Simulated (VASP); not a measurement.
A run of VASP 6.6.1 is set up as follows.

INCAR

```
PREC = Accurate ; ENCUT = 400
EDIFF = 1E-6 ; ISMEAR = 0
SIGMA = 0.04 ; LREAL = F
LASPH = T ; NELM = 120
ALGO = Normal ; ISIF = 2
LWAVE = F ; LCHARG = F
LDIPOL = T ; IDIPOL = 3
DIPOL = 0.5 0.5 0.611 ; GGA = PS
IVDW = 12 ; NBANDS = 20
GGA_COMPAT = F ; NELMDL = -8
```

The input KPOINTS:

```
regular mesh
0
Gamma
  12 12 1
```

The input POSCAR:

```
WS2
1.0
    3.1238469090      0.0000000000      0.0000000000
   -1.5619234545      2.7053307807      0.0000000000
    0.0000000000      0.0000000000     24.9702564757
S W
2 1
Direct
    0.3333333333      0.6666666667      0.5458080003
    0.3333333333      0.6666666667      0.6753442707
    0.6666666667      0.3333333333      0.6131166762
```

Potentials or basis: VASP PAW PBE potentials, release 64 (S, W_sv).

The run is started by

```bash
$ cat potpaw_PBE.64/S/POTCAR potpaw_PBE.64/W_sv/POTCAR > POTCAR
$ mpirun -np 1 vasp_std > vasp.out
```

Q: What does it give for the band gap on the k mesh?

A: 1.79 eV, indirect (least direct gap 2.15 eV).

Q: Estimate the dispersion energy per atom.

A: -0.251 eV.

Q: What does it give for the largest force?

A: 1.955 eV/Å.

Forces on the atoms (eV/Å):
```
S    0.000  0.000  1.757
S    0.000  0.000  0.199
W    0.000  0.000 -1.955
```

Caveat: the PAW data sets were made with another functional, which shifts forces and pressure a little; spin-orbit coupling is left out, which moves the levels of the heavy elements.

The PBEsol+D3(BJ) single point behind this (3 atoms in its input) took 69 s of wall time on one MPI rank of Intel Xeon Platinum 8375C (Ice Lake). The host was shared with other jobs, which can slow a run.
